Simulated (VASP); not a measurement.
# Cu (Fm-3m) in VASP: single point with LDA

Aim: the single point of Cu with LDA.

Program: VASP 6.6.1. These are calculated values, not measurements. Logs are shortened: lines on timing, memory, paths and dates and some standing lists are left out, and cuts for length are marked.

### Step 1. The cell of the first run

The structure is cubic, space group Fm-3m (No. 225). The conventional cell has a = 3.518 Å, b = 3.518 Å, c = 3.518 Å, α = 90.00°, β = 90.00°, γ = 90.00°. Cu (site symmetry m-3m) has 12 Cu at 2.49 Å within 3.3 Å.

### Step 2. Single point, LDA

The input, INCAR:

```
SYSTEM = Cu
ALGO = Normal
EDIFF = 1E-6
ENCUT = 600
GGA_COMPAT = .False.
ISIF = 2
ISMEAR = 0
LASPH = .True.
LCHARG = .False.
LREAL = .False.
LWAVE = .False.
NBANDS = 12
NELM = 120
PREC = Accurate
SIGMA = 0.1
```

The input, KPOINTS:

```
k-points
0
Gamma
  20 20 20
  0 0 0
```

The input, POSCAR:

```
Cu
1.0
    0.0000000000      1.7589678695      1.7589678695
    1.7589678695      0.0000000000      1.7589678695
    1.7589678695      1.7589678695      0.0000000000
Cu
1
Direct
    0.0000000000      0.0000000000      0.0000000000
```

Potentials or basis: VASP PAW LDA potentials, release 64 (Cu).

Started as:

```
> cat potpaw_LDA.64/Cu/POTCAR > POTCAR
> mpirun -np 1 vasp_std > vasp.out
```

OUTCAR:

```text
SYSTEM = Cu
   EDIFF = 1E-6
   ENCUT = 600
   ISIF = 2
   ISMEAR = 0
   LASPH = .True.
   LREAL = .False.
   NELM = 120
   PREC = Accurate

 ion  position               nearest neighbor table
   1  0.000  0.000  0.000-

  LATTYP: Found a face centered cubic cell.
 ALAT       =     3.5179357390

  Lattice vectors:

 A1 = (   0.0000000000,   1.7589678695,   1.7589678695)
 A2 = (   1.7589678695,   0.0000000000,   1.7589678695)
 A3 = (   1.7589678695,   1.7589678695,   0.0000000000)

Analysis of symmetry for initial positions (statically):
=====================================================================
 Subroutine PRICEL returns:
 Original cell was already a primitive cell.

 Routine SETGRP: Setting up the symmetry group for a
 face centered cubic supercell.

 Subroutine GETGRP returns: Found 48 space group operations
 (whereof 48 operations were pure point group operations)
 out of a pool of 48 trial point group operations.

The static configuration has the point symmetry O_h .

Analysis of symmetry for dynamics (positions and initial velocities):
=====================================================================
 Subroutine PRICEL returns:
 Original cell was already a primitive cell.

 Routine SETGRP: Setting up the symmetry group for a
 face centered cubic supercell.

 Subroutine GETGRP returns: Found 48 space group operations
 (whereof 48 operations were pure point group operations)
 out of a pool of 48 trial point group operations.

The dynamic configuration has the point symmetry O_h .

 Subroutine INISYM returns: Found 48 space group operations
 (whereof 48 operations are pure point group operations),
 and found     1 'primitive' translations

----------------------------------------------------------------------------------------

                                     Primitive cell

  volume of cell :      10.8844

  direct lattice vectors                    reciprocal lattice vectors
     0.000000000  1.758967869  1.758967869    -0.284257608  0.284257608  0.284257608
     1.758967869  0.000000000  1.758967869     0.284257608 -0.284257608  0.284257608
     1.758967869  1.758967869  0.000000000     0.284257608  0.284257608 -0.284257608

  length of vectors
     2.487556217  2.487556217  2.487556217     0.492348620  0.492348620  0.492348620

  position of ions in fractional coordinates (direct lattice)
     0.000000000  0.000000000  0.000000000

  ion indices of the primitive-cell ions
   primitive index   ion index
                 1           1

----------------------------------------------------------------------------------------

 KPOINTS: k-points

Automatic generation of k-mesh.
 Grid dimensions read from file:
 generate k-points for:   20   20   20

 Generating k-lattice:

  Cartesian coordinates                     Fractional coordinates (reciprocal lattice)
    -0.014212880  0.014212880  0.014212880     0.050000000  0.000000000  0.000000000
     0.014212880 -0.014212880  0.014212880     0.000000000  0.050000000  0.000000000
     0.014212880  0.014212880 -0.014212880     0.000000000  0.000000000  0.050000000

  Length of vectors
     0.024617431  0.024617431  0.024617431

  Shift w.r.t. Gamma in fractional coordinates (k-lattice)
     0.000000000  0.000000000  0.000000000

 Subroutine IBZKPT returns following result:
 ===========================================

 Found    256 irreducible k-points:

 Following reciprocal coordinates:
            Coordinates               Weight
  0.000000  0.000000  0.000000      1.000000
  0.050000  0.000000  0.000000      8.000000
  0.100000  0.000000  0.000000      8.000000
  0.150000  0.000000  0.000000      8.000000
  0.200000  0.000000  0.000000      8.000000
  0.250000  0.000000  0.000000      8.000000
[... 16 lines left out ...]
 -0.400000  0.050000  0.000000     24.000000
 -0.350000  0.050000  0.000000     24.000000
 [... further k-points ...]
   k-points           NKPTS =    256   k-points in BZ     NKDIM =    256   number of bands    NBANDS=     12
   number of dos      NEDOS =    301   number of ions     NIONS =      1
   total plane-waves  NPLWV =   8000
   dimension x,y,z NGX =    20 NGY =   20 NGZ =   20
   dimension x,y,z NGXF=    40 NGYF=   40 NGZF=   40
   ions per type =               1
   NGX,Y,Z   is equivalent  to a cutoff of  13.37, 13.37, 13.37 a.u.
   NGXF,Y,Z  is equivalent  to a cutoff of  26.73, 26.73, 26.73 a.u.
 SYSTEM =  Cu
   PREC   = accura    normal or accurate (medium, high low for compatibility)
   ISTART =      0    job   : 0-new  1-cont  2-samecut
   ICHARG =      2    charge: 1-file 2-atom 10-const
   ISPIN  =      1    spin polarized calculation?
   LNONCOLLINEAR =      F non collinear calculations
   LSORBIT =      F    spin-orbit coupling
   LASPH  =      T    aspherical Exc in radial PAW
   ENCUT  =  600.0 eV  44.10 Ry    6.64 a.u.   4.97  4.97  4.97*2*pi/ulx,y,z
   NELM   =    120;   NELMIN=  2; NELMDL= -5     # of ELM steps
   EDIFF  = 0.1E-05   stopping-criterion for ELM
   LREAL  =      F    real-space projection
   EDIFFG = 0.1E-04   stopping-criterion for IOM
   NSW    =      0    number of steps for IOM
   IBRION =     -1    ionic relax: 0-MD 1-quasi-New 2-CG
   NFREE  =      0    steps in history (QN), initial steepest desc. (CG)
   ISIF   =      2    stress and relaxation
   ISYM   =      2    0-nonsym 1-usesym 2-fastsym
   POTIM  = 0.5000    time-step for ionic-motion
   TEBEG  =    0.0;   TEEND  =   0.0 temperature during run
   PSTRESS=    0.0 pullay stress
   NELECT =      11.0000    total number of electrons
   NUPDOWN=      -1.0000    fix difference up-down
   EMIN   =  10.00;   EMAX   =-10.00  energy-range for DOS
   EFERMI =   0.00;   METHOD = LEGACY
   ISMEAR =     0;   SIGMA  =   0.10  broadening in eV -4-tet -1-fermi 0-gaus
   EFERMI_NEDOS =   21; number of points for ismear=-14 and -15
   IALGO  =     38    algorithm
   IMIX   =      4    mixing-type and parameters
     AMIX     =   0.40;   BMIX     =  1.00
     AMIX_MAG =   1.60;   BMIX_MAG =  1.00
  volume/ion in A,a.u.               =      10.88        73.45
  Fermi-wavevector in a.u.,A,eV,Ry     =   1.642875  3.104583 36.722639  2.699038
  Thomas-Fermi vector in A             =   2.733104
   LORBIT       =      0    0 simple, 1 ext, 2 COOP (PROOUT), +10 PAW based schemes
   GGA     = CA    functional components
   LHFCALC =     F    Hartree Fock is set to
   AEXX    =    0.0000 exact exchange contribution
   IVDW    =     0    specifies the selected vdW correction
   LEPSILON=     F    determine dielectric tensor
   LRPA    =     F    only Hartree local field effects (RPA)
 non-spin polarized calculation
 Gauss-broadening in eV      SIGMA  =   0.10
  energy-cutoff  :      600.00
  volume of cell :       10.88
 maximum number of plane-waves:       380
   NGX =  9   NGY =  9   NGZ =  9

 number of electron      10.9999998 magnetization

 Free energy of the ion-electron system (eV)
  ---------------------------------------------------
  ext. energy  EPLUGINS =         0.00000000
  ---------------------------------------------------
  free energy    TOTEN  =        -4.70904734 eV

  energy without entropy =       -4.70779779  energy(sigma->0) =       -4.70842257

 E-fermi :   8.3825     XC(G=0): -13.5866

 val. band max:        8.3262959576   @ k =   0.4500   0.3000   0.0000
 cond. band min:       8.3932711317   @ k =   0.5000   0.2500   0.1000
 fundamental gap:      0.0669751740
 Fermi energy:         8.3824894105

 k-point     1 :       0.0000    0.0000    0.0000
  band No.  band energies     occupation
      1      -1.5799      2.00000
      2       5.0722      2.00000
      3       5.0722      2.00000
      4       5.0722      2.00000
      5       6.0229      2.00000
      6       6.0229      2.00000
      7      31.7310      0.00000
      8      34.8549      0.00000
      9      34.8549      0.00000
     10      34.8549      0.00000
     11      37.4738      0.00000
     12      37.4738      0.00000

 k-point     2 :       0.0500    0.0000    0.0000
  band No.  band energies     occupation
      1      -1.4832      2.00000
      2       5.0498      2.00000
      3       5.0921      2.00000
      4       5.0921      2.00000
      5       6.0148      2.00000
      6       6.0148      2.00000
      7      31.2995      0.00000
      8      33.5296      0.00000
      9      34.5506      0.00000
     10      34.5506      0.00000
     11      37.9070      0.00000
     12      37.9070      0.00000

 k-point     3 :       0.1000    0.0000    0.0000
  band No.  band energies     occupation
      1      -1.1958      2.00000
      2       4.9877      2.00000
      3       5.1453      2.00000
      4       5.1453      2.00000
      5       5.9963      2.00000
      6       5.9963      2.00000
      7      29.3953      0.00000
      8      32.6808      0.00000
      9      33.9547      0.00000
     10      33.9547      0.00000
     11      38.8481      0.00000
     12      38.8481      0.00000
[... 286 lines left out ...]
 k-point    23 :      -0.4000    0.0500    0.0000
  band No.  band energies     occupation
      1       2.7070      2.00000
      2       5.0485      2.00000
      3       5.1016      2.00000
      4       5.8663      2.00000
      5       6.5247      2.00000
      6       7.0155      2.00000
      7      14.2609      0.00000
      8      29.1570      0.00000
      9      31.1227      0.00000
     10      32.0216      0.00000
     11      35.0008      0.00000
     12      36.4419      0.00000

 k-point    24 :      -0.3500    0.0500    0.0000
  band No.  band energies     occupation
      1       2.3702      2.00000
      2       5.1058      2.00000
      3       5.1516      2.00000
      4       5.2914      2.00000
      5       6.3768      2.00000
      6       6.6933      2.00000
      7      16.1737      0.00000
      8      29.1248      0.00000
      9      31.5143      0.00000
     10      32.7977      0.00000
     11      35.0703      0.00000
     12      36.9183      0.00000

 [... further k-points ...]

------------------------ aborting loop because EDIFF is reached ----------------------------------------

  FORCE on cell =-STRESS in cart. coord.  units (eV):
  Direction    XX          YY          ZZ          XY          YZ          ZX
  --------------------------------------------------------------------------------------
  -------------------------------------------------------------------------------------
  Total        0.0668359      0.0668359      0.0668359     -0.0000000     -0.0000000      0.0000000
  in kB        9.8382194      9.8382194      9.8382194     -0.0000000     -0.0000000      0.0000000
  external PRESSURE =       9.8382194 kB  Pullay stress =       0.0000000 kB

 VOLUME and BASIS-vectors are now :
 -----------------------------------------------------------------------------
  energy-cutoff  :      600.00
  volume of cell :       10.88
      direct lattice vectors                 reciprocal lattice vectors
     0.000000000  1.758967869  1.758967869    -0.284257608  0.284257608  0.284257608
     1.758967869  0.000000000  1.758967869     0.284257608 -0.284257608  0.284257608
     1.758967869  1.758967869  0.000000000     0.284257608  0.284257608 -0.284257608

 POSITION                                       TOTAL-FORCE (eV/Angst)
 -----------------------------------------------------------------------------------
      0.00000      0.00000      0.00000         0.000000      0.000000      0.000000
 -----------------------------------------------------------------------------------
    total drift:                                0.000000      0.000000      0.000000

  FREE ENERGIE OF THE ION-ELECTRON SYSTEM (eV)
  ---------------------------------------------------
  free  energy   TOTEN  =        -4.7090473437 eV

  energy  without entropy=       -4.7077977875  energy(sigma->0) =       -4.70842257
```

Wall time 40 s (1 thread of Intel Xeon 8481C, shared host); peak memory 0.15 GiB.

What came out:

- Free energy: -4.7090 eV
- Pressure: 1.0 GPa
- Band gap on the k mesh: zero (an odd number of electrons rules out a gap without spin polarisation)

Levels at points of the mesh, in eV from the Fermi level:
```tsv
k point	band 4	band 5	band 6	band 7	band 8	band 9
(0.00, 0.00, 0.00)	-3.31	-2.36	-2.36	23.35	26.47	26.47
(0.50, 0.00, 0.00)	-1.72	-1.72	-1.20	4.18	21.83	23.23
(0.50, 0.50, 0.00)	-1.56	-1.56	1.45	7.73	13.67	13.67
```

The gap in the log of VASP goes by the Fermi energy; the results here count the filled bands.